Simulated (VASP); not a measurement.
# Sb (Cmmm) in VASP: single point with PBE

Aim: the single point of Sb with PBE.

Program: VASP 6.6.1. These are calculated values, not measurements. Logs are shortened: lines on timing, memory, paths and dates and some standing lists are left out, and cuts for length are marked.

### 1 The cell of the first run

The structure is orthorhombic, space group Cmmm (No. 65). Conventional cell: a = 4.393 Å, b = 4.401 Å, c = 3.110 Å, α = 90.00°, β = 90.00°, γ = 90.00°. Within 4.1 Å of Sb (site symmetry mmm) lie 6 Sb at 3.11 Å.

This isn't the form of Sb at room conditions, which is rhombohedral.

### 2 Single point, PBE, non-collinear spin, zero start, spin-orbit coupling

INCAR

```
SYSTEM = Sb
  PREC = Accurate
  ENCUT = 520
  EDIFF = 1E-6
  ISMEAR = 0
  SIGMA = 0.1
  LREAL = .False.
  LASPH = .True.
  NELM = 150
  ALGO = Normal
  ISIF = 2
  LWAVE = .False.
  LCHARG = .False.
  MAGMOM = 0 0 0
  LORBIT = 11
  LSORBIT = .True.
  GGA_COMPAT = .False.
  LORBMOM = .True.
  GGA = PE
  NBANDS = 16
  KPAR = 4
```

KPOINTS

```
regular mesh
0
Gamma
  18 18 18
  0 0 0
```

POSCAR

```
Sb
1.0
    2.1962527066     -2.2005543202      0.0000000000
    2.1962527066      2.2005543202      0.0000000000
    0.0000000000      0.0000000000      3.1104647951
Sb
1
Direct
    0.5000000000      0.5000000000      0.5000000000
```

Potentials or basis: VASP PAW PBE potentials, release 64 (Sb).

Run with:

```bash
cat potpaw_PBE.64/Sb/POTCAR > POTCAR
mpirun -np 4 vasp_ncl > vasp.out
```

OUTCAR:

```text
SYSTEM = Sb
   PREC = Accurate
   ENCUT = 520
   EDIFF = 1E-6
   ISMEAR = 0
   LREAL = .False.
   LASPH = .True.
   NELM = 150
   ISIF = 2
   LORBIT = 11
   LSORBIT = .True.
   GGA = PE

 ion  position               nearest neighbor table
   1  0.500  0.500  0.500-

  LATTYP: Found a base centered orthorhombic cell.
 ALAT       =     4.3925054132
 B/A-ratio  =     1.0019586150
 C/A-ratio  =     0.7081299856

  Lattice vectors:

 A1 = (   2.1962527066,  -2.2005543202,   0.0000000000)
 A2 = (   2.1962527066,   2.2005543202,   0.0000000000)
 A3 = (   0.0000000000,   0.0000000000,   3.1104647951)

Analysis of symmetry for initial positions (statically):
=====================================================================
 Subroutine PRICEL returns:
 Original cell was already a primitive cell.

 Routine SETGRP: Setting up the symmetry group for a
 base centered orthorhombic supercell.

 Subroutine GETGRP returns: Found  8 space group operations
 (whereof  8 operations were pure point group operations)
 out of a pool of  8 trial point group operations.

The static configuration has the point symmetry D_2h.

Analysis of symmetry for dynamics (positions and initial velocities):
=====================================================================
 Subroutine PRICEL returns:
 Original cell was already a primitive cell.

 Routine SETGRP: Setting up the symmetry group for a
 base centered orthorhombic supercell.

 Subroutine GETGRP returns: Found  8 space group operations
 (whereof  8 operations were pure point group operations)
 out of a pool of  8 trial point group operations.

The dynamic configuration has the point symmetry D_2h.

Analysis of structural, dynamic, and magnetic symmetry:
=====================================================================
 Subroutine PRICEL returns:
 Original cell was already a primitive cell.

 Routine SETGRP: Setting up the symmetry group for a
 base centered orthorhombic supercell.

 Subroutine GETGRP returns: Found  8 space group operations
 (whereof  8 operations were pure point group operations)
 out of a pool of  8 trial point group operations.

The overall configuration has the point symmetry D_2h.

 Subroutine INISYM returns: Found  8 space group operations
 (whereof  8 operations are pure point group operations),
 and found     1 'primitive' translations

----------------------------------------------------------------------------------------

                                     Primitive cell

  volume of cell :      30.0656

  direct lattice vectors                    reciprocal lattice vectors
     2.196252707 -2.200554320  0.000000000     0.227660505 -0.227215477  0.000000000
     2.196252707  2.200554320  0.000000000     0.227660505  0.227215477  0.000000000
     0.000000000  0.000000000  3.110464795     0.000000000  0.000000000  0.321495360

  length of vectors
     3.109013552  3.109013552  3.110464795     0.321646045  0.321646045  0.321495360

  position of ions in fractional coordinates (direct lattice)
     0.500000000  0.500000000  0.500000000

  ion indices of the primitive-cell ions
   primitive index   ion index
                 1           1

----------------------------------------------------------------------------------------

 KPOINTS: regular mesh

Automatic generation of k-mesh.
 Grid dimensions read from file:
 generate k-points for:   18   18   18

 Generating k-lattice:

  Cartesian coordinates                     Fractional coordinates (reciprocal lattice)
     0.012647806 -0.012623082  0.000000000     0.055555556  0.000000000  0.000000000
     0.012647806  0.012623082  0.000000000     0.000000000  0.055555556  0.000000000
     0.000000000  0.000000000  0.017860853     0.000000000  0.000000000  0.055555556

  Length of vectors
     0.017869225  0.017869225  0.017860853

  Shift w.r.t. Gamma in fractional coordinates (k-lattice)
     0.000000000  0.000000000  0.000000000

 Subroutine IBZKPT returns following result:
[... 50 lines left out ...]
   LREAL  =      F    real-space projection
   EDIFFG = 0.1E-04   stopping-criterion for IOM
   NSW    =      0    number of steps for IOM
   IBRION =     -1    ionic relax: 0-MD 1-quasi-New 2-CG
   NFREE  =      0    steps in history (QN), initial steepest desc. (CG)
   ISIF   =      2    stress and relaxation
   ISYM   =      2    0-nonsym 1-usesym 2-fastsym
   POTIM  = 0.5000    time-step for ionic-motion
   TEBEG  =    0.0;   TEEND  =   0.0 temperature during run
   PSTRESS=    0.0 pullay stress
   NELECT =       5.0000    total number of electrons
   NUPDOWN=      -1.0000    fix difference up-down
   EMIN   =  10.00;   EMAX   =-10.00  energy-range for DOS
   EFERMI =   0.00;   METHOD = LEGACY
   ISMEAR =     0;   SIGMA  =   0.10  broadening in eV -4-tet -1-fermi 0-gaus
   EFERMI_NEDOS =   21; number of points for ismear=-14 and -15
   IALGO  =     38    algorithm
   IMIX   =      4    mixing-type and parameters
     AMIX     =   0.40;   BMIX     =  1.00
     AMIX_MAG =   1.60;   BMIX_MAG =  1.00
  volume/ion in A,a.u.               =      30.07       202.89
  Fermi-wavevector in a.u.,A,eV,Ry     =   0.900274  1.701272 11.027442  0.810494
  Thomas-Fermi vector in A             =   2.023212
   LORBIT       =     11    0 simple, 1 ext, 2 COOP (PROOUT), +10 PAW based schemes
   GGA     = PE    functional components
   LHFCALC =     F    Hartree Fock is set to
   AEXX    =    0.0000 exact exchange contribution
   IVDW    =     0    specifies the selected vdW correction
   LEPSILON=     F    determine dielectric tensor
   LRPA    =     F    only Hartree local field effects (RPA)
 Gauss-broadening in eV      SIGMA  =   0.10
  energy-cutoff  :      520.00
  volume of cell :       30.07
 maximum number of plane-waves:      1680
   NGX = 11   NGY = 11   NGZ = 11

 number of electron       5.0000000 magnetization       0.0000000      0.0000000      0.0000000

 number of electron       4.9999999 magnetization      -0.0000000      0.0000000      0.0000000

 number of electron       4.9999999 magnetization       0.0000000     -0.0000000     -0.0000000

 Free energy of the ion-electron system (eV)
  ---------------------------------------------------
  ext. energy  EPLUGINS =         0.00000000
  ---------------------------------------------------
  free energy    TOTEN  =        -4.15950841 eV

  energy without entropy =       -4.15653410  energy(sigma->0) =       -4.15802125

 E-fermi :   7.0599     XC(G=0):  -9.5870

 val. band max:        7.0584251278   @ k =   0.0556   0.0000   0.1667
 cond. band min:       7.0642892570   @ k =   0.1667   0.0556   0.0000
 fundamental gap:      0.0058641292
 Fermi energy:         7.0598826249

 k-point     1 :       0.0000    0.0000    0.0000
  band No.  band energies     occupation
      1      -5.2813      1.00000
      2      -5.2813      1.00000
      3       9.6841      0.00000
      4       9.6841      0.00000
      5      10.5691      0.00000
      6      10.5691      0.00000
[... 433 lines left out ...]
      3       5.7424      1.00000
      4       5.7424      1.00000
      5      10.2394      0.00000
      6      10.2394      0.00000
[... 8 lines left out ...]
     15      20.6393      0.00000
     16      20.6393      0.00000

 [... further k-points ...]

------------------------ aborting loop because EDIFF is reached ----------------------------------------

  FORCE on cell =-STRESS in cart. coord.  units (eV):
  Direction    XX          YY          ZZ          XY          YZ          ZX
  --------------------------------------------------------------------------------------
  -------------------------------------------------------------------------------------
  Total        0.0320682      0.0247544      0.0195283     -0.0000000      0.0000000      0.0000000
  in kB        1.7088973      1.3191453      1.0406492     -0.0000000      0.0000000      0.0000000
  external PRESSURE =       1.3562306 kB  Pullay stress =       0.0000000 kB

 VOLUME and BASIS-vectors are now :
 -----------------------------------------------------------------------------
  energy-cutoff  :      520.00
  volume of cell :       30.07
      direct lattice vectors                 reciprocal lattice vectors
     2.196252707 -2.200554320  0.000000000     0.227660505 -0.227215477  0.000000000
     2.196252707  2.200554320  0.000000000     0.227660505  0.227215477  0.000000000
     0.000000000  0.000000000  3.110464795     0.000000000  0.000000000  0.321495360

 POSITION                                       TOTAL-FORCE (eV/Angst)
 -----------------------------------------------------------------------------------
      2.19625      0.00000      1.55523        -0.000000     -0.000000      0.000000
 -----------------------------------------------------------------------------------
    total drift:                               -0.000000     -0.000000     -0.000000

  FREE ENERGIE OF THE ION-ELECTRON SYSTEM (eV)
  ---------------------------------------------------
  free  energy   TOTEN  =        -4.1595084098 eV

  energy  without entropy=       -4.1565340980  energy(sigma->0) =       -4.15802125

 orbital moment (x)

 # of ion     p       d       tot
 ----------------------------------------
  1         0.000   0.000   0.000
 ----------------------------------------
            0.000   0.000   0.000

 orbital moment (y)

 # of ion     p       d       tot
 ----------------------------------------
  1         0.000   0.000   0.000
 ----------------------------------------
            0.000   0.000   0.000

 orbital moment (z)

 # of ion     p       d       tot
 ----------------------------------------
  1         0.000   0.000   0.000
 ----------------------------------------
            0.000   0.000   0.000

 Spin-Orbit-Coupling matrix elements

 Ion:    1  E_soc:     -0.1335806
 l=   1
     0.0000000    -0.0221306    -0.0221389
    -0.0221306     0.0000000    -0.0221582
    -0.0221389    -0.0221582     0.0000000
 l=   2
     0.0000000    -0.0000265     0.0000000    -0.0000266    -0.0001061
    -0.0000265     0.0000000    -0.0000797    -0.0000148    -0.0000148
     0.0000000    -0.0000797     0.0000000    -0.0000794     0.0000000
    -0.0000266    -0.0000148    -0.0000794     0.0000000    -0.0000147
    -0.0001061    -0.0000148     0.0000000    -0.0000147     0.0000000
 l=   3
     0.0000000     0.0000000     0.0000000     0.0000000     0.0000000     0.0000000     0.0000000
     0.0000000     0.0000000     0.0000000     0.0000000     0.0000000     0.0000000     0.0000000
     0.0000000     0.0000000     0.0000000     0.0000000     0.0000000     0.0000000     0.0000000
     0.0000000     0.0000000     0.0000000     0.0000000     0.0000000     0.0000000     0.0000000
     0.0000000     0.0000000     0.0000000     0.0000000     0.0000000     0.0000000     0.0000000
     0.0000000     0.0000000     0.0000000     0.0000000     0.0000000     0.0000000     0.0000000
     0.0000000     0.0000000     0.0000000     0.0000000     0.0000000     0.0000000     0.0000000

 total charge

# of ion       s       p       d       tot
------------------------------------------
    1        1.215   1.119   0.035   2.368

 magnetization (x)

# of ion       s       p       d       tot
------------------------------------------
    1        0.000   0.000   0.000   0.000

 magnetization (y)

# of ion       s       p       d       tot
------------------------------------------
    1        0.000   0.000   0.000   0.000

 magnetization (z)

# of ion       s       p       d       tot
------------------------------------------
    1        0.000   0.000   0.000   0.000
```

It took 3.4 min on 4 MPI ranks of Oxide Virtual Turin-like, shared host; peak memory 0.63 GiB.

Results:

- Free energy: -4.1595 eV
- Pressure: 0.1 GPa
- Net moment: 0.00 μB per cell
- Valence electrons inside the program's atomic spheres: Sb 2.37

Moments on the atoms (μB; x, y, z):
```
Sb  0.00 0.00 0.00
```
